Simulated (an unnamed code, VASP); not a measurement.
## Al2H in VASP and in the unnamed code

INCAR

```
PREC = Accurate
ENCUT = 500
EDIFF = 1E-6
ISMEAR = 0
SIGMA = 0.1
LREAL = F
LASPH = T
NELM = 120
ALGO = Normal
ISIF = 2
LWAVE = F
LCHARG = T
GGA = PE
LELF = T
LVHAR = T
NBANDS = 10
GGA_COMPAT = F
```

The input KPOINTS:

```
Automatic mesh
0
Gamma
  6 6 4
```

Contents of POSCAR:

```
Al2H
1.0
    2.5377988749     -1.4688646310      0.0000000000
    2.5377988749      1.4688646310      0.0000000000
   -0.0734368391      0.0000000000      4.9248402913
Al H
2 1
Direct
    0.6929638905      0.6929638905      0.5202650227
    0.0291283161      0.0291283161      0.9829601353
    0.3679078034      0.3679078034      0.1467748320
```

Input for the unnamed code:

```yaml
crystal:
  lattice:
    - [2.5377988749, -1.468864631, 0.0]
    - [2.5377988749, 1.468864631, 0.0]
    - [-0.0734368391, 0.0, 4.9248402913]
  atoms:
    - { symbol: Al, position: [0.6929638905, 0.6929638905, 0.5202650227] }
    - { symbol: Al, position: [0.0291283161, 0.0291283161, 0.9829601353] }
    - { symbol: H, position: [0.3679078034, 0.3679078034, 0.146774832] }
basis:
  ecutwfc: 420
kpoints:
  mp_grid: { grid: [6, 6, 4] }
hamiltonian:
  xc: pbe
scf:
  occupations: { method: gaussian, width: 0.1 }
  lower_state_search: "off"
output:
  forces: true
  stress: true
  eigenvalues: true
```

Change from the starting cell: species swapped into the CoO2 type (Cm, No. 8).

Alike in both runs: task single point; functional PBE; k mesh 6 × 6 × 4; occupations gaussian, width 0.1 eV; no spin polarisation.

```csv
,VASP,unnamed code
version,VASP 6.6.1,unnamed code
potentials or method,"VASP PAW PBE potentials, release 64 (Al, H), cutoff 500 eV","scalar-relativistic, plane waves, PAW"
valence electrons in the cell,7,7
```

```tsv
	VASP	unnamed code	unnamed code less VASP
gap on the k mesh at the Fermi level (eV)	none	none	-
pressure (GPa)	0.1	0.2	+0.10
traceless stress, the component that is largest in VASP (GPa)	3.28	3.27	-0.015
rms of the force components (eV/Å)	0.082	0.083	+0.0007
```

Atom by atom the forces differ by 0.001 eV/Å (rms over components). A gap of «none» marks a metal or a gap that the smearing closes. With one functional, cell and mesh, what is left measures potentials, basis and numerics.

The k mesh is coarse, so the values compare programs but aren't converged.

Time and hardware:

|  | VASP | unnamed code |
| --- | --- | --- |
| wall time | not given | 1.5 s |
| run on | 1 core | 1 thread |
| processor | Intel Xeon 8259CL | Arm Neoverse V2 |
| launch command | `mpirun -np 1 vasp_std > vasp.out` | `dft run input.yaml --threads 1 --pin off --max-ram 2560MiB --backend cpu --events-out ev --progress --plain --runs-dir out` |

Each run was timed once on a shared host, so it is rough. A time includes anything else that the run computed. The unnamed code was a development build.
